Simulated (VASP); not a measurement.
Write the native input for VASP 6.6.1 that does the following.

- Task: single point
- Functional: LDA
- Potentials or basis: VASP PAW LDA potentials, release 64 (Au)
- Cutoff: 500 eV
- k mesh: 17 × 17 × 17
- Occupations: fermi-dirac, width 0.1 eV
- Spin: no spin polarisation
- Dipole correction: no
- Further INCAR settings: ALGO = Normal; EDIFF = 1e-06; NBANDS = 12

The structure of Au lies in POSCAR:

```
Au
1.0
    0.0000000000      1.9630972717      1.9630972717
    1.9630972717      0.0000000000      1.9630972717
    1.9630972717      1.9630972717      0.0000000000
Au
1
Direct
    0.0000000000      0.0000000000      0.0000000000
```

One way to write it, as run:

INCAR

```
SYSTEM = Au
PREC = Accurate
ENCUT = 500
EDIFF = 1E-6
ISMEAR = -1
SIGMA = 0.1
LREAL = .False.
LASPH = .True.
NELM = 120
ALGO = Normal
ISIF = 2
LWAVE = .False.
LCHARG = .False.
GGA = CA
NBANDS = 12
GGA_COMPAT = .False.
```

KPOINTS

```
Automatic mesh
0
Gamma
  17 17 17
  0 0 0
```

Potentials or basis: VASP PAW LDA potentials, release 64 (Au).

Run with:

```bash
$ cat potpaw_LDA.64/Au/POTCAR > POTCAR
$ mpirun -np 1 vasp_std > vasp.out
```

It gave:

- Pressure: 23.6 GPa
- Band gap on the k mesh: zero (an odd number of electrons rules out a gap without spin polarisation)

Caveat: the cell stands under pressure; spin-orbit coupling is left out, which moves the levels of the heavy elements.

Wall time 41 s on 1 thread of Intel Xeon 8481C, on a shared host, peak memory 0.14 GiB.
